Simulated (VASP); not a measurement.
AcS, 2 atoms in the cell. Symmetry: Fm-3m, No. 225, cubic system. Conventional cell: a = 6.165 Å, b = 6.165 Å, c = 6.165 Å, α = 90.00°, β = 90.00°, γ = 90.00°. Ac (site symmetry m-3m) has 6 S at 3.08 Å within 4.1 Å. Within 4.1 Å of S (site symmetry m-3m) lie 6 Ac at 3.08 Å. 

```yaml
Program: VASP 6.6.1
Task: single point
Functional: PBE
Potentials_or_basis: VASP PAW PBE potentials, release 64 (Ac, S)
Cutoff: 520 eV
k_mesh: 10 × 10 × 10
Occupations: gaussian, width 0.05 eV
Spin: no spin polarisation
Dipole_correction: no
Further_INCAR_settings: ALGO = Normal; EDIFF = 1e-07; NBANDS = 16
```

Potentials or basis: VASP PAW PBE potentials, release 64 (Ac, S).

The run is started by

```sh
$ cat potpaw_PBE.64/Ac/POTCAR potpaw_PBE.64/S/POTCAR > POTCAR
$ mpirun -np 1 vasp_std > vasp.out
```

Hardware: 1 thread of Intel(R) Xeon(R) 6975P-C (Granite Rapids), on a shared host.

Q: How long does it take, and how much memory?

A: Wall time 17 s on 1 thread of Intel(R) Xeon(R) 6975P-C (Granite Rapids) (shared host), peak memory 0.21 GiB. Counts: scf iterations 15, k points 47.
